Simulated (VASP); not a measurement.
# V4N in VASP: single point with PBEsol

Aim: the single point of V4N with PBEsol.

Everything below comes from runs of VASP 6.6.1. Logs are shortened: lines on timing, memory, paths and dates and some standing lists are left out, and cuts for length are marked.

**1. The cell of the first run**

The cell holds a slab with vacuum, 5 atoms: a = 2.562 Å, b = 2.562 Å, c = 25.277 Å, α = 90.00°, β = 90.00°, γ = 109.47°.

**2. Single point, PBEsol**

Contents of INCAR:

```
SYSTEM = V4N
  PREC = Accurate
  ENCUT = 1000
  EDIFF = 1E-6
  ISMEAR = 0
  SIGMA = 0.1
  LREAL = .False.
  LASPH = .True.
  NELM = 120
  ALGO = Normal
  ISIF = 2
  LWAVE = .False.
  LCHARG = .False.
  LDIPOL = .True.
  IDIPOL = 3
  DIPOL = 0.5 0.5 0.493
  GGA = PS
  NBANDS = 36
  GGA_COMPAT = .False.
  NELMDL = -8
```

Contents of KPOINTS:

```
regular mesh
0
Gamma
  12 12 1
  0 0 0
```

Contents of POSCAR:

```
V4N
1.0
    2.5624431093      0.0000000000      0.0000000000
   -0.8541477031      2.4158945320      0.0000000000
    0.0000000000      0.0000000000     25.2766781127
V N
4 1
Direct
    0.5000000000      0.5000000000      0.3362783655
    0.0000000000      0.0000000000      0.4190513481
    0.4915951656      0.5084048344      0.4986723070
   -0.0122080712      0.0122080712      0.5877400620
    0.3727010938      0.6272989062      0.6217183124
```

Potentials or basis: VASP PAW PBE potentials, release 64 (V_sv, N_h).

Run with:

```
$ cat potpaw_PBE.64/V_sv/POTCAR potpaw_PBE.64/N_h/POTCAR > POTCAR
$ mpirun -np 1 vasp_std > vasp.out
```

OUTCAR:

```text
SYSTEM = V4N
   PREC = Accurate
   ENCUT = 1000
   EDIFF = 1E-6
   ISMEAR = 0
   LREAL = .False.
   LASPH = .True.
   NELM = 120
   ISIF = 2
   GGA = PS
   NELMDL = -8

 ion  position               nearest neighbor table
   1  0.500  0.500  0.336-   2 2.56   2 2.56
   2  0.000  0.000  0.419-   3 2.50   3 2.50   1 2.56   1 2.56   3 2.88
   3  0.492  0.508  0.499-   2 2.50   2 2.50   4 2.69   4 2.69   2 2.88
   4  0.988  0.012  0.588-   5 1.78   5 1.78   5 1.83   3 2.69   3 2.69
   5  0.373  0.627  0.622-   4 1.78   4 1.78   4 1.83

  LATTYP: Found a base centered orthorhombic cell.
 ALAT       =     2.9588544379
 B/A-ratio  =     1.4142135624
 C/A-ratio  =     8.5427244372

  Lattice vectors:

 A1 = (   2.5624431093,   0.0000000000,   0.0000000000)
 A2 = (  -0.8541477031,   2.4158945320,   0.0000000000)
 A3 = (   0.0000000000,   0.0000000000,  25.2766781127)

Analysis of symmetry for initial positions (statically):
=====================================================================
 Subroutine PRICEL returns:
 Original cell was already a primitive cell.

 Routine SETGRP: Setting up the symmetry group for a
 base centered orthorhombic supercell.

 Subroutine GETGRP returns: Found  2 space group operations
 (whereof  2 operations were pure point group operations)
 out of a pool of  8 trial point group operations.

The static configuration has the point symmetry C_1h.

Analysis of symmetry for dynamics (positions and initial velocities):
=====================================================================
 Subroutine PRICEL returns:
 Original cell was already a primitive cell.

 Routine SETGRP: Setting up the symmetry group for a
 base centered orthorhombic supercell.

 Subroutine GETGRP returns: Found  2 space group operations
 (whereof  2 operations were pure point group operations)
 out of a pool of  8 trial point group operations.

The dynamic configuration has the point symmetry C_1h.

 Subroutine INISYM returns: Found  2 space group operations
 (whereof  2 operations are pure point group operations),
 and found     1 'primitive' translations

----------------------------------------------------------------------------------------

                                     Primitive cell

  volume of cell :     156.4776
[... 93 lines left out ...]
   ENCUT  = 1000.0 eV  73.50 Ry    8.57 a.u.   6.61  6.61 65.17*2*pi/ulx,y,z
   NELM   =    120;   NELMIN=  2; NELMDL= -8     # of ELM steps
   EDIFF  = 0.1E-05   stopping-criterion for ELM
   LREAL  =      F    real-space projection
[... 7 lines left out ...]
   TEBEG  =    0.0;   TEEND  =   0.0 temperature during run
   PSTRESS=    0.0 pullay stress
   NELECT =      57.0000    total number of electrons
   NUPDOWN=      -1.0000    fix difference up-down
   EMIN   =  10.00;   EMAX   =-10.00  energy-range for DOS
   EFERMI =   0.00;   METHOD = LEGACY
   ISMEAR =     0;   SIGMA  =   0.10  broadening in eV -4-tet -1-fermi 0-gaus
   EFERMI_NEDOS =   21; number of points for ismear=-14 and -15
   IALGO  =     38    algorithm
   IMIX   =      4    mixing-type and parameters
     AMIX     =   0.40;   BMIX     =  1.00
     AMIX_MAG =   1.60;   BMIX_MAG =  1.00
  volume/ion in A,a.u.               =      31.30       211.19
  Fermi-wavevector in a.u.,A,eV,Ry     =   1.169183  2.209435 18.599004  1.366988
  Thomas-Fermi vector in A             =   2.305659
   LORBIT       =      0    0 simple, 1 ext, 2 COOP (PROOUT), +10 PAW based schemes
   GGA     = PS    functional components
   LHFCALC =     F    Hartree Fock is set to
   AEXX    =    0.0000 exact exchange contribution
   IVDW    =     0    specifies the selected vdW correction
   LEPSILON=     F    determine dielectric tensor
   LRPA    =     F    only Hartree local field effects (RPA)
 non-spin polarized calculation
 Gauss-broadening in eV      SIGMA  =   0.10
  energy-cutoff  :     1000.00
  volume of cell :      156.48
 maximum number of plane-waves:     11339
   NGX = 13   NGY = 13   NGZ =131

 dipolmoment           0.000000      0.000000     -0.011374 electrons x Angstroem

 number of electron      56.9999999 magnetization

 dipolmoment           0.000000      0.000000      0.040602 electrons x Angstroem

 Free energy of the ion-electron system (eV)
  ---------------------------------------------------
  ext. energy  EPLUGINS =         0.00000000
  ---------------------------------------------------
  free energy    TOTEN  =       -46.41591105 eV

  energy without entropy =      -46.38915526  energy(sigma->0) =      -46.40253316

 E-fermi :   0.2158     XC(G=0):  -5.5560

 val. band max:        0.2072254048   @ k =   0.5000   0.0000   0.0000
 cond. band min:       0.2271519029   @ k =   0.4167   0.0833   0.0000
 fundamental gap:      0.0199264981
 Fermi energy:         0.2157834316

 k-point     1 :       0.0000    0.0000    0.0000
  band No.  band energies     occupation
      1     -63.7579      2.00000
      2     -63.3750      2.00000
      3     -63.2431      2.00000
      4     -63.0818      2.00000
      5     -37.7887      2.00000
      6     -37.5811      2.00000
[... 925 lines left out ...]
     35       2.7083      0.00000
     36       2.9384      0.00000

 [... further k-points ...]

------------------------ aborting loop because EDIFF is reached ----------------------------------------

 vacuum level on the upper side and lower side of the slab       (xc-potential included)         0.576        -0.593

  FORCE on cell =-STRESS in cart. coord.  units (eV):
  Direction    XX          YY          ZZ          XY          YZ          ZX
  --------------------------------------------------------------------------------------
  -------------------------------------------------------------------------------------
  Total        5.6442493      5.4794034     -0.4847703     -0.2331274      0.0244610     -0.0345914
  in kB       57.7915802     56.1037192     -4.9635722     -2.3869959      0.2504568     -0.3541823
  external PRESSURE =      36.3105758 kB  Pullay stress =       0.0000000 kB

 VOLUME and BASIS-vectors are now :
 -----------------------------------------------------------------------------
  energy-cutoff  :     1000.00
  volume of cell :      156.48
      direct lattice vectors                 reciprocal lattice vectors
     2.562443109  0.000000000  0.000000000     0.390252567  0.137975118  0.000000000
    -0.854147703  2.415894532  0.000000000     0.000000000  0.413925354  0.000000000
     0.000000000  0.000000000 25.276678113     0.000000000  0.000000000  0.039562161

 POSITION                                       TOTAL-FORCE (eV/Angst)
 -----------------------------------------------------------------------------------
      0.85415      1.20795      8.50000         0.015390     -0.010882      0.284706
      0.00000      0.00000     10.59223        -0.016991      0.012014     -0.301753
      0.82543      1.22825     12.60478         0.004546     -0.003214      0.008047
      2.52073      0.02949     14.85612        -0.004517      0.003194     -0.074422
      0.41922      1.51549     15.71497         0.001573     -0.001113      0.083421
 -----------------------------------------------------------------------------------
    total drift:                               -0.000032      0.000022     -0.002170

  FREE ENERGIE OF THE ION-ELECTRON SYSTEM (eV)
  ---------------------------------------------------
  free  energy   TOTEN  =       -46.4159110501 eV

  energy  without entropy=      -46.3891552624  energy(sigma->0) =      -46.40253316

 vacuum level on the upper side and lower side of the slab         6.354         5.170
```

stdout:

```text
POSCAR found type information on POSCAR V N
 POSCAR found :  2 types and       5 ions
 scaLAPACK will be used
 -----------------------------------------------------------------------------
|                                                                             |
|                                                                             |
|     You enforced a specific xc type in the INCAR file but a different       |
|     I HOPE YOU KNOW WHAT YOU ARE DOING!                                     |
|                                                                             |
 -----------------------------------------------------------------------------

 LDA part: xc-table for (Slater+PW92), standard interpolation
 POSCAR, INCAR and KPOINTS ok, starting setup
 FFT: planning ... GRIDC
 FFT: planning ... GRID_SOFT
 FFT: planning ... GRID
 WAVECAR not read
 entering main loop
```

It took 31 min on 1 thread of Intel Xeon Platinum 8259CL at 2.50GHz (Skylake/Cascade Lake), shared host; peak memory 0.8 GiB.

Results:

```
Free energy            : -46.4159 eV
Largest force          : 0.302 eV/Å
Band gap on the k mesh : zero (an odd number of electrons rules out a gap without spin polarisation)
```

Forces in eV/Å, atoms in the order of the input:
```
V    0.015 -0.011  0.285
V   -0.017  0.012 -0.302
V    0.005 -0.003  0.008
V   -0.005  0.003 -0.074
N    0.002 -0.001  0.083
```

Caveat: the PAW data sets were made with another functional, which shifts forces and pressure a little; the run has no spin polarisation. With open d or f shells a metallic result of PBEsol can be an artefact of self-interaction; +U or a hybrid may open a gap.
